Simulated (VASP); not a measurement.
Write the native input for VASP 6.6.1 that does the following.

* Task: single point
* Functional: PBEsol
* Potentials or basis: VASP PAW PBE potentials, release 64 (Sc_sv)
* Cutoff: 520 eV
* k mesh: 18 × 18 × 18
* Occupations: gaussian, width 0.15 eV
* Spin: no spin polarisation
* Dipole correction: no
* Further INCAR settings: ALGO = Fast; EDIFF = 1e-06; NBANDS = 12

The structure of Sc lies in POSCAR:

```
Sc
1.0
    0.0000000000      2.0150687500      2.2705000000
    2.0150687500      0.0000000000      2.2705000000
    2.0150687500      2.0150687500      0.0000000000
Sc
1
Direct
    0.0000000000      0.0000000000      0.0000000000
```

This cell differs from its parent crystal: strain -0.1125 x Voigt [1, 1, 0, 0, 0, 0].

The input as run:

INCAR

```
SYSTEM = Sc
PREC = Accurate
ENCUT = 520
EDIFF = 1E-6
ISMEAR = 0
SIGMA = 0.15
LREAL = .False.
LASPH = .True.
NELM = 100
ALGO = Fast
ISIF = 2
LWAVE = .False.
LCHARG = .True.
GGA = PS
LELF = .True.
LVHAR = .True.
NBANDS = 12
```

KPOINTS

```
regular mesh
0
Gamma
  18 18 18
  0 0 0
```

Potentials or basis: VASP PAW PBE potentials, release 64 (Sc_sv).

Run with:

```bash
$ cat potpaw_PBE.64/Sc_sv/POTCAR > POTCAR
$ mpirun -np 1 vasp_std > vasp.out
```

It gave:

* Pressure: 19.4 GPa
* Band gap on the k mesh: zero (an odd number of electrons rules out a gap without spin polarisation)

Caveat: the cell differs from its parent crystal (strain -0.1125 x Voigt [1, 1, 0, 0, 0, 0]); the cell stands under pressure; the PAW data sets were made with another functional, which shifts forces and pressure a little.

Run time: 40 s on 1 thread of Intel(R) Xeon(R) 6975P-C (Granite Rapids), on a shared host, peak memory 0.22 GiB.
